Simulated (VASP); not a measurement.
# BaCd2As2 (P-3m1) in VASP: single point with LDA

Aim: the single point of BaCd2As2 with LDA.

Program: VASP 6.6.1. These are calculated values, not measurements. Logs are shortened: lines on timing, memory, paths and dates and some standing lists are left out, and cuts for length are marked.

## 1. The cell of the first run

The structure is trigonal, space group P-3m1 (No. 164). The conventional cell has a = 4.560 Å, b = 4.560 Å, c = 7.756 Å, α = 90.00°, β = 90.00°, γ = 120.00°. Ba (site symmetry -3m) has 6 As at 3.34 Å and 6 Cd at 3.90 Å and 6 Ba at 4.56 Å within 4.6 Å. Within 3.6 Å of Cd (site symmetry 3m) lie 4 As at 2.76 to 2.82 Å and 3 Cd at 3.31 Å. Within 3.6 Å of As (site symmetry 3m) lie 4 Cd at 2.76 to 2.82 Å and 3 Ba at 3.34 Å.

## 2. Single point, LDA

INCAR reads:

```
SYSTEM = BaCd2As2
  PREC = Accurate
  ENCUT = 630
  EDIFF = 1E-6
  ISMEAR = -1
  SIGMA = 0.1
  LREAL = .False.
  LASPH = .True.
  NELM = 120
  ALGO = Normal
  ISIF = 2
  LWAVE = .False.
  LCHARG = .False.
  NBANDS = 48
  GGA_COMPAT = .False.
```

KPOINTS reads:

```
regular mesh
0
Gamma
  6 6 4
  0 0 0
```

POSCAR reads:

```
BaCd2As2
1.0
    4.5604510000      0.0000000000      0.0000000000
   -2.2802250000      3.9494660000      0.0000000000
    0.0000000000      0.0000000000      7.7562880000
Ba Cd As
1 2 2
Direct
    0.0000000000      0.0000000000      0.0000000000
    0.6666666667      0.3333333333      0.3710040000
    0.3333333333      0.6666666667      0.6289960000
    0.6666666667      0.3333333333      0.7351620000
    0.3333333333      0.6666666667      0.2648380000
```

Potentials or basis: VASP PAW LDA potentials, release 64 (Ba_sv, Cd_sv_GW, As_d).

Run with:

```sh
$ cat potpaw_LDA.64/Ba_sv/POTCAR potpaw_LDA.64/Cd_sv_GW/POTCAR potpaw_LDA.64/As_d/POTCAR > POTCAR
$ mpirun -np 1 vasp_std > vasp.out
```

OUTCAR:

```text
SYSTEM = BaCd2As2
   PREC = Accurate
   ENCUT = 630
   EDIFF = 1E-6
   ISMEAR = -1
   LREAL = .False.
   LASPH = .True.
   NELM = 120
   ISIF = 2

 ion  position               nearest neighbor table
   1  0.000  0.000  0.000-   5 3.34   4 3.34   5 3.34   4 3.34   4 3.34   5 3.34
   2  0.667  0.333  0.371-   5 2.76   5 2.76   5 2.76
   3  0.333  0.667  0.629-   4 2.76   4 2.76   4 2.76
   4  0.667  0.333  0.735-   3 2.76   3 2.76   3 2.76   1 3.34   1 3.34   1 3.34
   5  0.333  0.667  0.265-   2 2.76   2 2.76   2 2.76   1 3.34   1 3.34   1 3.34

  LATTYP: Found a hexagonal cell.
 ALAT       =     4.5604510000
 C/A-ratio  =     1.7007721385

  Lattice vectors:

 A1 = (   4.5604510000,   0.0000000000,   0.0000000000)
 A2 = (  -2.2802250000,   3.9494660000,   0.0000000000)
 A3 = (   0.0000000000,   0.0000000000,   7.7562880000)

Analysis of symmetry for initial positions (statically):
=====================================================================
 Subroutine PRICEL returns:
 Original cell was already a primitive cell.

 Routine SETGRP: Setting up the symmetry group for a
 hexagonal supercell.

 Subroutine GETGRP returns: Found 12 space group operations
 (whereof 12 operations were pure point group operations)
 out of a pool of 24 trial point group operations.

The static configuration has the point symmetry D_3d.

Analysis of symmetry for dynamics (positions and initial velocities):
=====================================================================
 Subroutine PRICEL returns:
 Original cell was already a primitive cell.

 Routine SETGRP: Setting up the symmetry group for a
 hexagonal supercell.

 Subroutine GETGRP returns: Found 12 space group operations
 (whereof 12 operations were pure point group operations)
 out of a pool of 24 trial point group operations.

The dynamic configuration has the point symmetry D_3d.

 Subroutine INISYM returns: Found 12 space group operations
 (whereof 12 operations are pure point group operations),
 and found     1 'primitive' translations

----------------------------------------------------------------------------------------

                                     Primitive cell

  volume of cell :     139.7012

  direct lattice vectors                    reciprocal lattice vectors
     4.560451000  0.000000000  0.000000000     0.219276558  0.126599366  0.000000000
    -2.280225000  3.949466000  0.000000000     0.000000000  0.253198787  0.000000000
     0.000000000  0.000000000  7.756288000     0.000000000  0.000000000  0.128927652

[... 90 lines left out ...]
   EDIFFG = 0.1E-04   stopping-criterion for IOM
   NSW    =      0    number of steps for IOM
   IBRION =     -1    ionic relax: 0-MD 1-quasi-New 2-CG
   NFREE  =      0    steps in history (QN), initial steepest desc. (CG)
   ISIF   =      2    stress and relaxation
   ISYM   =      2    0-nonsym 1-usesym 2-fastsym
   POTIM  = 0.5000    time-step for ionic-motion
   TEBEG  =    0.0;   TEEND  =   0.0 temperature during run
   PSTRESS=    0.0 pullay stress
   NELECT =      80.0000    total number of electrons
   NUPDOWN=      -1.0000    fix difference up-down
   EMIN   =  10.00;   EMAX   =-10.00  energy-range for DOS
   EFERMI =   0.00;   METHOD = LEGACY
   ISMEAR =    -1;   SIGMA  =   0.10  broadening in eV -4-tet -1-fermi 0-gaus
   EFERMI_NEDOS =   21; number of points for ismear=-14 and -15
   IALGO  =     38    algorithm
   IMIX   =      4    mixing-type and parameters
     AMIX     =   0.40;   BMIX     =  1.00
     AMIX_MAG =   1.60;   BMIX_MAG =  1.00
  volume/ion in A,a.u.               =      27.94       188.55
  Fermi-wavevector in a.u.,A,eV,Ry     =   1.359476  2.569037 25.145938  1.848174
  Thomas-Fermi vector in A             =   2.486220
   LORBIT       =      0    0 simple, 1 ext, 2 COOP (PROOUT), +10 PAW based schemes
   GGA     = CA    functional components
   LHFCALC =     F    Hartree Fock is set to
   AEXX    =    0.0000 exact exchange contribution
   IVDW    =     0    specifies the selected vdW correction
   LEPSILON=     F    determine dielectric tensor
   LRPA    =     F    only Hartree local field effects (RPA)
 non-spin polarized calculation
  energy-cutoff  :      630.00
  volume of cell :      139.70
 maximum number of plane-waves:      5035
 NGX is ok and might be reduce to    40

 number of electron      79.9999996 magnetization

 Free energy of the ion-electron system (eV)
  ---------------------------------------------------
  ext. energy  EPLUGINS =         0.00000000
  ---------------------------------------------------
  free energy    TOTEN  =       -19.16755474 eV

  energy without entropy =      -19.15770533  energy(sigma->0) =      -19.16263004

 E-fermi :   3.0988     XC(G=0): -10.0451

 val. band max:        3.0746213978   @ k =   0.0000   0.0000   0.0000
 cond. band min:       3.1718014497   @ k =   0.0000   0.0000   0.5000
 fundamental gap:      0.0971800519
 Fermi energy:         3.0987526234

 k-point     1 :       0.0000    0.0000    0.0000
  band No.  band energies     occupation
      1     -98.8272      2.00000
      2     -98.8266      2.00000
      3     -60.2110      2.00000
      4     -60.2068      2.00000
      5     -60.2024      2.00000
      6     -60.2024      2.00000
[... 1213 lines left out ...]
     47       8.0178      0.00000
     48       8.0178      0.00000

------------------------ aborting loop because EDIFF is reached ----------------------------------------

  FORCE on cell =-STRESS in cart. coord.  units (eV):
  Direction    XX          YY          ZZ          XY          YZ          ZX
  --------------------------------------------------------------------------------------
  -------------------------------------------------------------------------------------
  Total       -3.0866514     -3.0866508     -3.2745191     -0.0000004      0.0000000     -0.0000000
  in kB      -35.3995767    -35.3995692    -37.5541559     -0.0000045      0.0000000     -0.0000000
  external PRESSURE =     -36.1177673 kB  Pullay stress =       0.0000000 kB

 VOLUME and BASIS-vectors are now :
 -----------------------------------------------------------------------------
  energy-cutoff  :      630.00
  volume of cell :      139.70
      direct lattice vectors                 reciprocal lattice vectors
     4.560451000  0.000000000  0.000000000     0.219276558  0.126599366  0.000000000
    -2.280225000  3.949466000  0.000000000     0.000000000  0.253198787  0.000000000
     0.000000000  0.000000000  7.756288000     0.000000000  0.000000000  0.128927652

 POSITION                                       TOTAL-FORCE (eV/Angst)
 -----------------------------------------------------------------------------------
      0.00000      0.00000      0.00000         0.000000      0.000000      0.000000
      2.28023      1.31649      2.87761         0.000000      0.000000      0.005817
      0.00000      2.63298      4.87867        -0.000000     -0.000000     -0.005817
      2.28023      1.31649      5.70213        -0.000000     -0.000000     -0.118503
      0.00000      2.63298      2.05416        -0.000000      0.000000      0.118503
 -----------------------------------------------------------------------------------
    total drift:                               -0.000000     -0.000000     -0.000000

  FREE ENERGIE OF THE ION-ELECTRON SYSTEM (eV)
  ---------------------------------------------------
  free  energy   TOTEN  =       -19.1675547406 eV

  energy  without entropy=      -19.1577053342  energy(sigma->0) =      -19.16263004
```

Wall time 4.5 min (1 thread of Intel Xeon Platinum 8488C (Sapphire Rapids), shared host); peak memory 0.38 GiB.

Results:

```
Free energy            : -19.1676 eV
Pressure               : -3.6 GPa
Largest force          : 0.119 eV/Å
Band gap on the k mesh : 0.01 eV
```

Forces in eV/Å, atoms in the order of the input:
```
Ba   0.000  0.000  0.000
Cd   0.000  0.000  0.006
Cd   0.000  0.000 -0.006
As   0.000  0.000 -0.119
As   0.000  0.000  0.119
```

Caveat: the cell stands under tension; the smearing spreads over this small gap; semilocal functionals underestimate gaps, and a narrow one can read as zero; spin-orbit coupling is left out, which moves the levels of the heavy elements. A k mesh can miss the band edges.

The gap in the log of VASP goes by the Fermi energy; the results here count the filled bands.